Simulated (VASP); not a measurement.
Input of a VASP 6.6.1 run:

INCAR

```
SYSTEM = MgO
PREC     = Accurate       ! precision mode
ENCUT    = 600            ! plane-wave cutoff, eV
EDIFF    = 1E-8           ! SCF threshold, eV
ISMEAR   = 0              ! smearing method
SIGMA    = 0.01           ! smearing width, eV
LREAL    = .False.        ! projectors in reciprocal space
LASPH    = .True.         ! aspherical terms in the spheres
NELM     = 120            ! most SCF steps
ALGO     = Normal         ! electronic algorithm
ISIF     = 2              ! what is computed and relaxed
LWAVE    = .False.        ! write WAVECAR
LCHARG   = .True.         ! write CHGCAR
GGA      = PE             ! functional
IBRION   = 8              ! ionic algorithm
NSW      = 1              ! ionic steps
LEPSILON = .True.         ! dielectric tensor by DFPT
GGA_COMPAT= .False.
```

Contents of KPOINTS:

```
regular mesh
0
Gamma
  10 10 10
  0 0 0
```

File POSCAR:

```
MgO
1.0
    0.0000000000      2.1268779578      2.1268779578
    2.1268779578      0.0000000000      2.1268779578
    2.1268779578      2.1268779578      0.0000000000
Mg O
1 1
Direct
    0.0000000000      0.0000000000      0.0000000000
    0.5000000000      0.5000000000      0.5000000000
```

Potentials or basis: VASP PAW PBE potentials, release 64 (Mg, O).

Command:

```sh
$ cat potpaw_PBE.64/Mg/POTCAR potpaw_PBE.64/O/POTCAR > POTCAR
$ mpirun -np 1 vasp_std > vasp.out
```

(1) Predict the electronic dielectric tensor (diagonal).

(2) Predict the Born charges (mean of the diagonal).

(3) Estimate the highest phonon frequency at Γ, LO-TO splitting left out.

Answers

(1) 3.17.

(2) Mg +1.98; O -1.98 e.

(3) 368 cm⁻¹.

Timing: the PBE phonon run behind this needed 1.8 min (wall time) on one MPI rank of AMD EPYC 7R13 (Zen 3). The host was shared with other jobs, which can slow a run.
